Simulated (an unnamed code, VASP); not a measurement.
WS2 in VASP and in the unnamed code

```
CELL_PARAMETERS angstrom
3.18422 0.00000 0.00000
-1.59211 2.75762 0.00000
0.00000 0.00000 12.97828
ATOMIC_POSITIONS crystal
W 0.33333 0.66667 0.25000
W 0.66667 0.33333 0.75000
S 0.33333 0.66667 0.62980
S 0.66667 0.33333 0.12980
S 0.33333 0.66667 0.87020
S 0.66667 0.33333 0.37020
```

Alike in both runs: task relaxation of cell and atoms; functional PBE; k mesh 12 × 12 × 2; occupations gaussian, width 0.02 eV; no spin polarisation.

|  | VASP | unnamed code |
| --- | --- | --- |
| version | VASP 6.6.1 | unnamed code |
| potentials or method | VASP PAW PBE potentials, release 64 (W_sv, S) | scalar-relativistic, plane waves, PAW |
| plane-wave cutoff (eV) | 600 | 420 |
| valence electrons in the cell | 52 | 52 |

|  | VASP | unnamed code | unnamed code less VASP |
| --- | --- | --- | --- |
| gap on the k mesh at the Fermi level, each at its own relaxed structure (eV) | 1.58 | 1.63 | +0.045 |
| relaxed volume (Å³/atom) | 21.04 | 21.81 | +0.773 |
| relaxed length of the cell vector where the two differ most in proportion (Å) | 14.347 | 14.871 | +0.5241 |

Spin-orbit coupling is off throughout.

Cost of the runs:

- unnamed code: 114 s of wall time on 4 threads of an AMD EPYC (Zen 3), started by `dft run input.yaml --threads 4 --pin off --max-ram 8192MiB --backend cpu --events-out ev --progress --plain --runs-dir out`.

Each run was timed once on a shared host, so it is rough. The unnamed code's time covers its whole relaxation, of 13 steps. The unnamed code was a development build. These times show the scale of the cost.
